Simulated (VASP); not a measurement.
# CdS (P6_3mc) in VASP: G0W0 quasiparticle levels with PBE

Aim: the G0W0 quasiparticle levels of CdS with PBE.

All numbers are computed with VASP 6.6.1; they aren't measurements. Logs are shortened: lines on timing, memory, paths and dates and some standing lists are left out, and cuts for length are marked.

**1. The cell of the first run**

The structure is hexagonal, space group P6_3mc (No. 186). The conventional cell has a = 4.165 Å, b = 4.165 Å, c = 6.766 Å, α = 90.00°, β = 90.00°, γ = 120.00°. Within 3.4 Å of Cd (site symmetry 3m) lie 4 S at 2.54 to 2.55 Å. S (site symmetry 3m) has 4 Cd at 2.54 to 2.55 Å within 3.4 Å.

**2. G0W0 quasiparticle levels, PBE**

Contents of POSCAR:

```
CdS
1.0
    4.1646212284      0.0000000000      0.0000000000
   -2.0823106142      3.6066677809      0.0000000000
    0.0000000000      0.0000000000      6.7659754677
Cd S
2 2
Direct
    0.3333333333      0.6666666667     -0.0009650866
    0.6666666667      0.3333333333      0.4990349134
    0.3333333333      0.6666666667      0.3759650866
    0.6666666667      0.3333333333      0.8759650866
```

Contents of INCAR.step1:

```
PREC = Accurate ; ENCUT = 500
EDIFF = 1E-8 ; ISMEAR = 0
SIGMA = 0.01 ; LREAL = F
LASPH = T ; NELM = 80
ALGO = Normal ; LWAVE = T
LCHARG = F ; GGA = PE
```

Contents of INCAR.step2:

```
PREC = Accurate ; ENCUT = 500
EDIFF = 1E-8 ; ISMEAR = 0
SIGMA = 0.01 ; LREAL = F
LASPH = T ; NELM = 1
ALGO = Exact ; LWAVE = T
LCHARG = F ; GGA = PE
NBANDS = 48 ; LOPTICS = T
ISTART = 1
```

Contents of INCAR.step3:

```
PREC = Accurate ; ENCUT = 500
EDIFF = 1E-8 ; ISMEAR = 0
SIGMA = 0.01 ; LREAL = F
LASPH = T ; ALGO = EVGW0
LWAVE = F ; LCHARG = F
GGA = PE ; NELMGW = 1
NBANDS = 48 ; ENCUTGW = 100.0
NOMEGA = 96 ; PRECFOCK = Fast
ISTART = 1 ; NBANDSGW = 26
OMEGAMAX = 20
```

Contents of KPOINTS:

```
Automatic mesh
0
Gamma
  6 6 2
```

Potentials or basis: VASP PAW PBE potentials, release 64 (Cd_GW, S_GW).

On the command line:

```sh
cat potpaw_PBE.64/Cd_GW/POTCAR potpaw_PBE.64/S_GW/POTCAR > POTCAR
cp INCAR.step1 INCAR
mpirun -np 1 vasp_std > vasp.out
cp INCAR.step2 INCAR
mpirun -np 1 vasp_std > vasp.out
cp INCAR.step3 INCAR
mpirun -np 1 vasp_std > vasp.out
```

OUTCAR:

```text
PREC = Accurate
   ENCUT = 500
   EDIFF = 1E-8
   ISMEAR = 0
   LREAL = F
   LASPH = T
   GGA = PE
   NELMGW = 1
   ENCUTGW = 100.0
   PRECFOCK = Fast
   ISTART = 1

 ion  position               nearest neighbor table
   1  0.333  0.667  0.999-   4 2.54   4 2.54   4 2.54   3 2.55
   2  0.667  0.333  0.499-   3 2.54   3 2.54   3 2.54   4 2.55
   3  0.333  0.667  0.376-   2 2.54   2 2.54   2 2.54   1 2.55
   4  0.667  0.333  0.876-   1 2.54   1 2.54   1 2.54   2 2.55

  LATTYP: Found a hexagonal cell.
 ALAT       =     4.1646212284
 C/A-ratio  =     1.6246316523

  Lattice vectors:

 A1 = (   4.1646212284,   0.0000000000,   0.0000000000)
 A2 = (  -2.0823106142,   3.6066677809,   0.0000000000)
 A3 = (   0.0000000000,   0.0000000000,   6.7659754677)

Analysis of symmetry for initial positions (statically):
=====================================================================
 Subroutine PRICEL returns:
 Original cell was already a primitive cell.

 Routine SETGRP: Setting up the symmetry group for a
 hexagonal supercell.

 Subroutine GETGRP returns: Found 12 space group operations
 (whereof  6 operations were pure point group operations)
 out of a pool of 24 trial point group operations.

The static configuration has the point symmetry C_3v.
 The point group associated with its full space group is C_6v.

Analysis of symmetry for dynamics (positions and initial velocities):
=====================================================================
 Subroutine PRICEL returns:
 Original cell was already a primitive cell.

 Routine SETGRP: Setting up the symmetry group for a
 hexagonal supercell.

 Subroutine GETGRP returns: Found 12 space group operations
 (whereof  6 operations were pure point group operations)
 out of a pool of 24 trial point group operations.

The dynamic configuration has the point symmetry C_3v.
 The point group associated with its full space group is C_6v.

 Subroutine INISYM returns: Found 12 space group operations
 (whereof  6 operations are pure point group operations),
 and found     1 'primitive' translations

----------------------------------------------------------------------------------------

                                     Primitive cell

  volume of cell :     101.6277

  direct lattice vectors                    reciprocal lattice vectors
[... 51 lines left out ...]
  0.500000  0.000000  0.000000      3.000000
  0.166667  0.166667  0.000000      6.000000
  0.333333  0.166667  0.000000     12.000000
  0.333333  0.333333  0.000000      2.000000
  0.000000  0.000000  0.500000      1.000000
  0.166667 -0.000000  0.500000      6.000000
  0.333333  0.000000  0.500000      6.000000
  0.500000  0.000000  0.500000      3.000000
  0.166667  0.166667  0.500000      6.000000
  0.333333  0.166667  0.500000     12.000000
  0.333333  0.333333  0.500000      2.000000
   k-points           NKPTS =     14   k-points in BZ     NKDIM =     72   number of bands    NBANDS=     48
   number of dos      NEDOS =    301   number of ions     NIONS =      4
   total plane-waves  NPLWV =  45000
   dimension x,y,z NGX =    30 NGY =   30 NGZ =   50
   dimension x,y,z NGXF=    60 NGYF=   60 NGZF=  100
   ions per type =               2   2
   NGX,Y,Z   is equivalent  to a cutoff of  11.98, 11.98, 12.29 a.u.
   NGXF,Y,Z  is equivalent  to a cutoff of  23.95, 23.95, 24.57 a.u.
 SYSTEM =  unknown system
   PREC   = accura    normal or accurate (medium, high low for compatibility)
   ISTART =      1    job   : 0-new  1-cont  2-samecut
   ICHARG =      0    charge: 1-file 2-atom 10-const
   ISPIN  =      1    spin polarized calculation?
   LNONCOLLINEAR =      F non collinear calculations
   LSORBIT =      F    spin-orbit coupling
   LASPH  =      T    aspherical Exc in radial PAW
   ENCUT  =  500.0 eV  36.75 Ry    6.06 a.u.   7.59  7.59 12.34*2*pi/ulx,y,z
   NELM   =     60;   NELMIN=  2; NELMDL=  0     # of ELM steps
   EDIFF  = 0.1E-07   stopping-criterion for ELM
   LREAL  =      F    real-space projection
   EDIFFG = 0.1E-06   stopping-criterion for IOM
   NSW    =      0    number of steps for IOM
   IBRION =     -1    ionic relax: 0-MD 1-quasi-New 2-CG
   NFREE  =      0    steps in history (QN), initial steepest desc. (CG)
   ISIF   =      0    stress and relaxation
   ISYM   =      3    0-nonsym 1-usesym 2-fastsym
   POTIM  = 0.5000    time-step for ionic-motion
   TEBEG  =    0.0;   TEEND  =   0.0 temperature during run
   PSTRESS=    0.0 pullay stress
   NELECT =      36.0000    total number of electrons
   NUPDOWN=      -1.0000    fix difference up-down
   EMIN   =  10.00;   EMAX   =-10.00  energy-range for DOS
   EFERMI =   0.00;   METHOD = LEGACY
   ISMEAR =     0;   SIGMA  =   0.01  broadening in eV -4-tet -1-fermi 0-gaus
   EFERMI_NEDOS =   21; number of points for ismear=-14 and -15
   IALGO  =     38    algorithm
   IMIX   =      4    mixing-type and parameters
     AMIX     =   0.40;   BMIX     =  1.00
     AMIX_MAG =   1.60;   BMIX_MAG =  1.00
  volume/ion in A,a.u.               =      25.41       171.45
  Fermi-wavevector in a.u.,A,eV,Ry     =   1.158346  2.188957 18.255828  1.341765
  Thomas-Fermi vector in A             =   2.294949
   LORBIT       =      0    0 simple, 1 ext, 2 COOP (PROOUT), +10 PAW based schemes
   GGA     = PE    functional components
   LHFCALC =     T    Hartree Fock is set to
   PRECFOCK=fast      Normal, Fast or Accurate (Low or Medium for compatibility)
   ENCUT4O =  -1.0   cutoff for four orbital integrals eV
   NKREDX  =     1    reduce k-point grid by
   NKREDY  =     1    reduce k-point grid by
   NKREDZ  =     1    reduce k-point grid by
   AEXX    =    1.0000 exact exchange contribution
   HFSCREEN=    0.0000 screening length (either q_TF or 0.3 A-1)
   HFSCREENC=   0.0000 screening length for correlation (either q_TF or 0.3 A-1)
   ENCUTFOCK=  -1.0 apply spherical cutoff to Coloumb kernel
   IVDW    =     0    specifies the selected vdW correction
   LEPSILON=     F    determine dielectric tensor
   LRPA    =     F    only Hartree local field effects (RPA)
   LRPAFORCE           =     F    calculate RPA forces
   ENCUTGW             = 100.0    cutoff for response function in eV
   ENCUTGWSOFT         =  80.0    soft cutoff for Coulomb kernel in GW response function in eV
   ENCUTLF             =  -1.0    cutoff for local field effects
   NELMGW              =     1    number of iterations in solving QP/BSE equation
   NELMHF              =     1    number of iterations in the inner HF iteration
   NKREDLFX            =     1    NKREDLFY  =   1   NKREDLFZ  =   1
 non-spin polarized calculation
 Gauss-broadening in eV      SIGMA  =   0.01
  energy-cutoff  :      500.00
  volume of cell :      101.63
 maximum number of plane-waves:      2610
  NGX = 18; NGY = 18; NGZ = 30
   NGX = 15   NGY = 15   NGZ = 25
 maximum number of plane-waves:       245
 NGX is ok and might be reduce to    14

 QP shifts <psi_nk| G(iteration)W_0 |psi_nk>: iteration 1
 for sc-GW calculations column KS-energies equals QP-energies in previous step
 and V_xc(KS)=  KS-energies - (<T + V_ion + V_H > + <T+V_H+V_ion>^1  + <V_x>^1)

 k-point   1 :       0.0000    0.0000    0.0000
  band No.  KS-energies  QP-energies   sigma(KS)   V_xc(KS)     V^pw_x(r,r')   Z            occupation Imag(sigma)

      1      -9.8106      -9.6600     -12.7462     -12.9955     -20.8910       0.6041       2.0000       1.1132
      2      -9.3983      -9.2920     -13.3935     -13.5637     -21.3730       0.6245       2.0000       1.0392
      3      -5.2049      -6.4407     -16.9712     -15.1923     -22.9429       0.6947       2.0000       0.2004
      4      -5.2006      -6.4286     -16.9666     -15.1968     -22.9373       0.6939       2.0000       0.2008
      5      -5.2006      -6.4286     -16.9666     -15.1968     -22.9373       0.6939       2.0000       0.2008
      6      -5.1211      -6.3697     -17.0472     -15.2574     -22.9939       0.6976       2.0000       0.1939
[... 408 lines left out ...]
     25      11.6862      12.7156      -7.6101      -8.9617      -4.0850       0.7616       0.0000      -0.1650
     26      11.6862      12.7156      -7.6101      -8.9617      -4.0850       0.7616       0.0000      -0.1650
```

OUTCAR.step2:

```text
PREC = Accurate
   ENCUT = 500
   EDIFF = 1E-8
   ISMEAR = 0
   LREAL = F
[... 1015 lines left out ...]
     0.00000     7.61336     7.61336     7.70367    -0.00000     0.00000     0.00000
     0.43240     7.90986     7.90986     7.98907    -0.00000     0.00000     0.00000
     0.86480     9.49156     9.49156     9.43759    -0.00000     0.00000     0.00000
     1.29721     0.91895     0.91895     0.43986    -0.00000     0.00000     0.00000
     1.72961     5.23934     5.23934     5.35606    -0.00000     0.00000     0.00000
     2.16201     7.15884     7.15884     7.92759    -0.00000     0.00000     0.00000
[... 92 lines left out ...]
    42.37542     0.82775     0.82775     0.82853     0.00000    -0.00000     0.00000
    42.80783     0.83186     0.83186     0.83262     0.00000    -0.00000     0.00000
```

Run time: 16 min. Hardware: 1 thread of AMD EPYC 9R45 (Zen 5), shared host; peak memory 2 GiB.

What came out:

```
Quasiparticle gap                                   : 2.09 eV
Least direct quasiparticle gap                      : 2.09 eV
Band gap of the starting levels on the mesh         : 1.17 eV
Least direct gap of the starting levels on the mesh : 1.17 eV
```

Caveat: the k points lie up to 0.46 Å⁻¹ apart; bands, screening cutoff and mesh are small and nothing is extrapolated, so the quasiparticle values aren't converged.
